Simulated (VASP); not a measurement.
HgS, 6 atoms in the cell. Symmetry: P3_221, No. 154, trigonal system. Conventional cell: a = 4.056 Å, b = 4.056 Å, c = 9.330 Å, α = 90.00°, β = 90.00°, γ = 120.00°. Hg (site symmetry 2) has 6 S at 2.38 to 3.21 Å within 3.3 Å. Within 3.3 Å of S (site symmetry 2) lie 6 Hg at 2.38 to 3.21 Å. 

| Quantity | Value |
| --- | --- |
| Program | VASP 6.6.1 |
| Task | vibrations by perturbation theory |
| Functional | LDA |
| Potentials or basis | VASP PAW LDA potentials, release 64 (Hg, S) |
| Cutoff | 500 eV |
| k mesh | 6 × 6 × 2 |
| Occupations | gaussian, width 0.01 eV |
| Spin | no spin polarisation |
| Dipole correction | no |
| Further INCAR settings | ALGO = Normal; EDIFF = 1e-08; IBRION = 8; NSW = 1 |

Potentials or basis: VASP PAW LDA potentials, release 64 (Hg, S).

Run with:

```console
$ cat potpaw_LDA.64/Hg/POTCAR potpaw_LDA.64/S/POTCAR > POTCAR
$ mpirun -np 1 vasp_std > vasp.out
```

Hardware: 1 thread of Intel Xeon 8259CL, on a shared host.

Estimate the wall time of this run.

Run time: 31 min on 1 thread of Intel Xeon 8259CL, with other jobs on the host, peak memory 0.55 GiB. Counts: scf iterations 88, k points 14.
